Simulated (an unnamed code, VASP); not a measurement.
## BN in VASP and in the unnamed code

Contents of INCAR:

```
SYSTEM = BN
PREC = Accurate ; ENCUT = 520
EDIFF = 1E-6 ; ISMEAR = 0
SIGMA = 0.05 ; LREAL = .FALSE.
LASPH = .TRUE. ; NELM = 60
ALGO = Normal ; ISIF = 2
LWAVE = .FALSE. ; LCHARG = .TRUE.
GGA = CA ; LELF = .TRUE.
LVHAR = .TRUE. ; NBANDS = 16
```

File KPOINTS:

```
regular mesh
0
G
  12 12 4
  0 0 0
```

The input POSCAR:

```
BN
1.0
    2.5084269455      0.0000000000      0.0000000000
   -1.2542134727      2.1723614583      0.0000000000
    0.0000000000      0.0000000000      6.3917226998
B N
2 2
Direct
    0.3333333333      0.6666666667      0.2500000000
    0.6666666667      0.3333333333      0.7500000000
    0.3333333333      0.6666666667      0.7500000000
    0.6666666667      0.3333333333      0.2500000000
```

Input for the unnamed code:

```yaml
crystal:
  lattice:
    - [2.5084269455, 0.0, 0.0]
    - [-1.2542134727, 2.1723614583, 0.0]
    - [0.0, 0.0, 6.3917226998]
  atoms:
    - { symbol: B, position: [0.3333333333, 0.6666666667, 0.25] }
    - { symbol: B, position: [0.6666666667, 0.3333333333, 0.75] }
    - { symbol: "N", position: [0.3333333333, 0.6666666667, 0.75] }
    - { symbol: "N", position: [0.6666666667, 0.3333333333, 0.25] }
basis:
  ecutwfc: 520.0
kpoints:
  mp_grid: { grid: [12, 12, 4] }
hamiltonian:
  xc: lda
  pseudopotentials: { kind: paw, paw: { folder: soft_1 } }
scf:
  occupations: { method: gaussian, width: 0.05 }
output:
  forces: true
  stress: true
  eigenvalues: true
```

Alike in both runs: task single point; functional LDA; k mesh 12 × 12 × 4; occupations gaussian, width 0.05 eV; no spin polarisation.

```csv
,VASP,unnamed code
version,VASP 6.6.1,unnamed code
potentials or method,"VASP PAW LDA potentials, release 64 (B, N), cutoff 520 eV","scalar-relativistic, plane waves, PAW"
valence electrons in the cell,16,16
```

```csv
,VASP,unnamed code,unnamed code less VASP
gap on the k mesh at the Fermi level (eV),3.97,3.99,+0.012
least direct gap on the mesh (eV),4.35,4.36,+0.012
pressure (GPa),-5.2,-5.8,-0.60
"traceless stress, the component that is largest in VASP (GPa)",5.43,6.22,+0.790
```

LDA's correlation is that of Perdew and Zunger in VASP and of Perdew and Wang (1992) in the unnamed code.

How long it took:

- unnamed code: 1.2 s of wall time on 1 thread of an Intel Xeon 6975P-C (Granite Rapids), started by `dft run input.yaml --threads 1 --pin off --max-ram 2048MiB --backend cpu --events-out ev --progress --plain --runs-dir out`.

Each time is that of a single run on a shared host, so it is rough. A time includes anything else that the run computed. The unnamed code was a development build.
